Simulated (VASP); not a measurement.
# Nb in VASP: single point with PBE

Aim: the single point of Nb with PBE.

Everything below comes from runs of VASP 6.6.1. Logs are shortened: lines on timing, memory, paths and dates and some standing lists are left out, and cuts for length are marked.

## (1) The cell of the first run

The cell holds a slab with vacuum, 6 atoms: a = 2.868 Å, b = 2.868 Å, c = 26.707 Å, α = 90.00°, β = 90.00°, γ = 109.47°.

## (2) Single point, PBE

Input file INCAR:

```
  PREC = Accurate
  ENCUT = 400
  EDIFF = 1E-6
  ISMEAR = 0
  SIGMA = 0.1
  LREAL = False
  LASPH = True
  NELM = 120
  ALGO = Normal
  ISIF = 2
  LWAVE = False
  LCHARG = True
  LDIPOL = True
  IDIPOL = 3
  DIPOL = 0.5 0.5 0.500
  GGA = PE
  LELF = True
  LVHAR = True
  LVACPOTAV = True
  NBANDS = 48
  GGA_COMPAT = False
  NELMDL = -8
```

Input file KPOINTS:

```
regular mesh
0
Gamma
  13 13 1
```

Input file POSCAR:

```
Nb
1.0
    2.8675105720      0.0000000000      0.0000000000
   -0.9558368573      2.7035148941      0.0000000000
    0.0000000000      0.0000000000     26.7065628889
Nb
6
Direct
    0.5000000000      0.5000000000      0.2849691943
    0.0000000000      0.0000000000      0.3688388465
    0.5000000000      0.5000000000      0.4566614882
    0.0000000000      0.0000000000      0.5433385128
    0.5000000000      0.5000000000      0.6311611537
    0.0000000000      0.0000000000      0.7150308046
```

Potentials or basis: VASP PAW PBE potentials, release 64 (Nb_sv).

Run with:

```sh
$ cat potpaw_PBE.64/Nb_sv/POTCAR > POTCAR
$ mpirun -np 1 vasp_std > vasp.out
```

OUTCAR:

```text
PREC = Accurate
   ENCUT = 400
   EDIFF = 1E-6
   ISMEAR = 0
   LREAL = False
   LASPH = True
   NELM = 120
   ISIF = 2
   GGA = PE
   NELMDL = -8

 ion  position               nearest neighbor table
   1  0.500  0.500  0.285-   2 2.79   2 2.79
   2  0.000  0.000  0.369-   1 2.79   1 2.79   3 2.87   3 2.87
   3  0.500  0.500  0.457-   4 2.85   4 2.85   2 2.87   2 2.87
   4  0.000  0.000  0.543-   3 2.85   3 2.85   5 2.87   5 2.87
   5  0.500  0.500  0.631-   6 2.79   6 2.79   4 2.87   4 2.87
   6  0.000  0.000  0.715-   5 2.79   5 2.79

  LATTYP: Found a base centered orthorhombic cell.
 ALAT       =     3.3111160013
 B/A-ratio  =     1.4142135624
 C/A-ratio  =     8.0657285575

  Lattice vectors:

 A1 = (   2.8675105720,   0.0000000000,   0.0000000000)
 A2 = (  -0.9558368573,   2.7035148941,   0.0000000000)
 A3 = (   0.0000000000,   0.0000000000,  26.7065628889)

Analysis of symmetry for initial positions (statically):
=====================================================================
 Subroutine PRICEL returns:
 Original cell was already a primitive cell.

 Routine SETGRP: Setting up the symmetry group for a
 base centered orthorhombic supercell.

 Subroutine GETGRP returns: Found  8 space group operations
 (whereof  4 operations were pure point group operations)
 out of a pool of  8 trial point group operations.

The static configuration has the point symmetry C_2v.
 The point group associated with its full space group is D_2h.

Analysis of symmetry for dynamics (positions and initial velocities):
=====================================================================
 Subroutine PRICEL returns:
 Original cell was already a primitive cell.

 Routine SETGRP: Setting up the symmetry group for a
 base centered orthorhombic supercell.

 Subroutine GETGRP returns: Found  8 space group operations
 (whereof  4 operations were pure point group operations)
 out of a pool of  8 trial point group operations.

The dynamic configuration has the point symmetry C_2v.
 The point group associated with its full space group is D_2h.

 Subroutine INISYM returns: Found  8 space group operations
 (whereof  4 operations are pure point group operations),
 and found     1 'primitive' translations

----------------------------------------------------------------------------------------

                                     Primitive cell

  volume of cell :     207.0388

  direct lattice vectors                    reciprocal lattice vectors
     2.867510572  0.000000000  0.000000000     0.348734547  0.123296281  0.000000000
[... 105 lines left out ...]
   NELECT =      78.0000    total number of electrons
   NUPDOWN=      -1.0000    fix difference up-down
   EMIN   =  10.00;   EMAX   =-10.00  energy-range for DOS
   EFERMI =   0.00;   METHOD = LEGACY
   ISMEAR =     0;   SIGMA  =   0.10  broadening in eV -4-tet -1-fermi 0-gaus
   EFERMI_NEDOS =   21; number of points for ismear=-14 and -15
   IALGO  =     38    algorithm
   IMIX   =      4    mixing-type and parameters
     AMIX     =   0.40;   BMIX     =  1.00
     AMIX_MAG =   1.60;   BMIX_MAG =  1.00
  volume/ion in A,a.u.               =      34.51       232.86
  Fermi-wavevector in a.u.,A,eV,Ry     =   1.182376  2.234367 19.021136  1.398014
  Thomas-Fermi vector in A             =   2.318632
   LORBIT       =      0    0 simple, 1 ext, 2 COOP (PROOUT), +10 PAW based schemes
   GGA     = PE    functional components
   LHFCALC =     F    Hartree Fock is set to
   AEXX    =    0.0000 exact exchange contribution
   IVDW    =     0    specifies the selected vdW correction
   LEPSILON=     F    determine dielectric tensor
   LRPA    =     F    only Hartree local field effects (RPA)
 non-spin polarized calculation
 Gauss-broadening in eV      SIGMA  =   0.10
  energy-cutoff  :      400.00
  volume of cell :      207.04
 maximum number of plane-waves:      3801
   NGX =  9   NGY =  9   NGZ = 87

 dipolmoment           0.000000      0.000000      0.000000 electrons x Angstroem

 number of electron      77.9999989 magnetization

 dipolmoment           0.000000      0.000000     -0.000000 electrons x Angstroem

 Free energy of the ion-electron system (eV)
  ---------------------------------------------------
  ext. energy  EPLUGINS =         0.00000000
  ---------------------------------------------------
  free energy    TOTEN  =       -59.28699083 eV

  energy without entropy =      -59.24533136  energy(sigma->0) =      -59.26616110

 E-fermi :   3.8373     XC(G=0):  -7.3001

 val. band max:        3.8319373606   @ k =  -0.4615   0.3846   0.0000
 cond. band min:       3.8409523972   @ k =   0.1538   0.0769   0.0000
 fundamental gap:      0.0090150366
 Fermi energy:         3.8372574662

 k-point     1 :       0.0000    0.0000    0.0000
  band No.  band energies     occupation
      1     -50.7690      2.00000
      2     -50.7688      2.00000
      3     -50.5068      2.00000
      4     -50.4576      2.00000
      5     -50.3886      2.00000
      6     -50.3082      2.00000
[... 1213 lines left out ...]
     47       6.9147      0.00000
     48       7.0728      0.00000

 [... further k-points ...]

------------------------ aborting loop because EDIFF is reached ----------------------------------------

  FORCE on cell =-STRESS in cart. coord.  units (eV):
  Direction    XX          YY          ZZ          XY          YZ          ZX
  --------------------------------------------------------------------------------------
  -------------------------------------------------------------------------------------
  Total       -3.0908998     -2.8272516     -0.6188155      0.3728549      0.0000000      0.0000000
  in kB      -23.9190384    -21.8787873     -4.7887261      2.8853508      0.0000000      0.0000000
  external PRESSURE =     -16.8621839 kB  Pullay stress =       0.0000000 kB

 VOLUME and BASIS-vectors are now :
 -----------------------------------------------------------------------------
  energy-cutoff  :      400.00
  volume of cell :      207.04
      direct lattice vectors                 reciprocal lattice vectors
     2.867510572  0.000000000  0.000000000     0.348734547  0.123296281  0.000000000
    -0.955836857  2.703514894  0.000000000     0.000000000  0.369888844  0.000000000
     0.000000000  0.000000000 26.706562889     0.000000000  0.000000000  0.037443980

 POSITION                                       TOTAL-FORCE (eV/Angst)
 -----------------------------------------------------------------------------------
      0.95584      1.35176      7.61055        -0.000000      0.000000      0.001686
      0.00000      0.00000      9.85042         0.000000      0.000000      0.005864
      0.95584      1.35176     12.19586        -0.000000      0.000000     -0.004015
      0.00000      0.00000     14.51070        -0.000000      0.000000      0.004015
      0.95584      1.35176     16.85615        -0.000000      0.000000     -0.005864
      0.00000      0.00000     19.09602         0.000000      0.000000     -0.001686
 -----------------------------------------------------------------------------------
    total drift:                               -0.000000      0.000000     -0.000010

  FREE ENERGIE OF THE ION-ELECTRON SYSTEM (eV)
  ---------------------------------------------------
  free  energy   TOTEN  =       -59.2869908305 eV

  energy  without entropy=      -59.2453313610  energy(sigma->0) =      -59.26616110

 vacuum level on the upper side and lower side of the slab         8.354         8.354
```

OSZICAR:

```text
N       E                     dE             d eps       ncg     rms          rms(c)
DAV:   1     0.812942331310E+03    0.81294E+03   -0.40539E+04  5912   0.131E+03
DAV:   2     0.127116925593E+02   -0.80023E+03   -0.77919E+03  5808   0.548E+02
DAV:   3    -0.568524298505E+02   -0.69564E+02   -0.67714E+02  7376   0.104E+02
[... 23 lines left out ...]
DAV:  27    -0.592869782265E+02   -0.14919E-04   -0.78072E-07  3680   0.431E-03    0.376E-03
DAV:  28    -0.592869839568E+02   -0.57303E-05   -0.46973E-07  3560   0.526E-03    0.144E-03
DAV:  29    -0.592869890692E+02   -0.51124E-05   -0.33406E-07  3608   0.317E-03    0.743E-04
DAV:  30    -0.592869902020E+02   -0.11328E-05   -0.10507E-07  3480   0.205E-03    0.303E-04
DAV:  31    -0.592869908305E+02   -0.62850E-06   -0.73448E-08  3504   0.129E-03
   1 F= -.59286991E+02 E0= -.59266161E+02  d E =-.416595E-01
```

Run time: 21 min. Hardware: 1 thread of Intel Xeon 8259CL, shared host; peak memory 0.39 GiB.

Results:

| Item | Value |
| --- | --- |
| Free energy | -59.2870 eV |
| Largest force | 0.006 eV/Å |
| Band gap on the k mesh | zero (bands 39 and 40 overlap by 2.17 eV) |

Forces in eV/Å, atoms in the order of the input:
```
Nb   0.000  0.000  0.002
Nb   0.000  0.000  0.006
Nb   0.000  0.000 -0.004
Nb   0.000  0.000  0.004
Nb   0.000  0.000 -0.006
Nb   0.000  0.000 -0.002
```
